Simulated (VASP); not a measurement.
# ReS: single point with PBE

The system is ReS.

```
Re S
1.0
     0.00000    2.49409    2.49409
     2.49409    0.00000    2.49409
     4.98819    4.98819    0.00000
Re S
2 2
Direct
  0.00000 0.00000 0.00000
  0.00000 0.00000 0.50000
  0.50000 0.50000 0.25000
  0.50000 0.50000 0.75000
```

```
Program             : VASP 6.6.1
Task                : single point
Functional          : PBE
Potentials or basis : VASP PAW PBE potentials, release 64 (Re, S)
Cutoff              : 600 eV
k mesh              : 14 × 14 × 7
Occupations         : gaussian, width 0.1 eV
Spin                : collinear spin
Starting moments    : [2.0, -2.0, 0.0, 0.0] μB
```

```json
{
  "Pressure": "-4.4 GPa",
  "Band gap on the k mesh": "zero (filled and empty bands overlap)",
  "Net moment": "0.00 μB per cell",
  "Site moments": "Re +0.91, -0.91; S +0.00 μB",
  "Valence electrons inside the program's atomic spheres": "Re 5.75; S 3.64"
}
```

Stress tensor (GPa, compression positive):
```
-4.43 -1.79  1.79
-1.79 -4.43  1.79
 1.79  1.79 -4.43
```

Levels at points of the mesh, in eV from the Fermi level:
Spin up:
| k point | band 9 | band 10 | band 11 | band 12 | band 13 | band 14 | band 15 | band 16 | band 17 | band 18 |
| --- | --- | --- | --- | --- | --- | --- | --- | --- | --- | --- |
| (0.00, 0.00, 0.00) | -2.64 | -2.64 | -2.63 | -2.25 | -2.25 | -0.18 | -0.18 | 0.29 | 2.14 | 2.48 |
| (0.50, 0.00, 0.00) | -4.43 | -1.23 | -0.38 | -0.29 | 0.10 | 0.39 | 0.68 | 0.76 | 2.26 | 2.48 |
Spin down:
```
           k point  band 9  band 10  band 11  band 12  band 13  band 14  band 15  band 16  band 17  band 18
(0.00, 0.00, 0.00)   -2.64    -2.64    -2.63    -2.25    -2.25    -0.18    -0.18     0.29     2.14     2.48
(0.50, 0.00, 0.00)   -4.43    -1.23    -0.38    -0.29     0.10     0.39     0.68     0.76     2.26     2.48
```

Wall time 20 min on 1 thread of Intel Xeon 8259CL, on a shared host, peak memory 0.52 GiB.

Caveat: the cell stands under tension; spin-orbit coupling is left out, which moves the levels of the heavy elements.
